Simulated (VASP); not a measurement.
Wanted: the native input for a VASP 6.6.1 run.

| Item | Value |
| --- | --- |
| Task | single point |
| Functional | LDA |
| Potentials or basis | VASP PAW LDA potentials, release 64 (C_h) |
| Cutoff | 1300 eV |
| k mesh | 12 × 12 × 4 |
| Occupations | gaussian, width 0.05 eV |
| Spin | no spin polarisation |
| Dipole correction | no |
| Further INCAR settings | ALGO = Normal; EDIFF = 1e-06; NBANDS = 26 |

The structure of C lies in POSCAR:

```
C
1.0
    2.4024880687      0.0000000000      0.0000000000
   -1.2012440343      2.0806156998      0.0000000000
    0.0000000000      0.0000000000      8.7892647126
C
8
Direct
    0.0000000000      0.0000000000      0.0870930396
    0.0000000000      0.0000000000      0.5870930396
    0.0000000000      0.0000000000      0.4129069604
    0.0000000000      0.0000000000      0.9129069604
    0.3333333333      0.6666666667      0.1600876728
    0.6666666667      0.3333333333      0.6600876728
    0.3333333333      0.6666666667      0.3399123272
    0.6666666667      0.3333333333      0.8399123272
```

This cell differs from its parent crystal: atoms displaced along a vibrational mode, the cell strained.

One way to write it, as run:

INCAR

```
SYSTEM = C
PREC     = Accurate       ! precision mode
ENCUT    = 1300           ! plane-wave cutoff, eV
EDIFF    = 1E-6           ! SCF threshold, eV
ISMEAR   = 0              ! smearing method
SIGMA    = 0.05           ! smearing width, eV
LREAL    = .FALSE.        ! projectors in reciprocal space
LASPH    = .TRUE.         ! aspherical terms in the spheres
NELM     = 120            ! most SCF steps
ALGO     = Normal         ! electronic algorithm
ISIF     = 2              ! what is computed and relaxed
LWAVE    = .FALSE.        ! write WAVECAR
LCHARG   = .FALSE.        ! write CHGCAR
NBANDS   = 26             ! bands
GGA_COMPAT= .FALSE.
```

KPOINTS

```
Automatic mesh
0
G
  12 12 4
  0 0 0
```

Potentials or basis: VASP PAW LDA potentials, release 64 (C_h).

The run is started by

```bash
$ cat potpaw_LDA.64/C_h/POTCAR > POTCAR
$ mpirun -np 1 vasp_std > vasp.out
```

It gave:

The pressure is 2.8 GPa, the largest force is 3.582 eV/Å and the band gap on the k mesh is 2.59 eV (least direct gap 3.23 eV).

Caveat: the cell differs from its parent crystal (atoms displaced along a vibrational mode, the cell strained); the stress differs along the axes, from -86 to 47 GPa; forces of over 1 eV/Å act on the atoms, so gaps and moduli don't describe the material at rest.

It took 2.7 min on 1 thread of AMD EPYC 7R13 Processor (Zen 3), with other jobs on the host, peak memory 0.28 GiB.
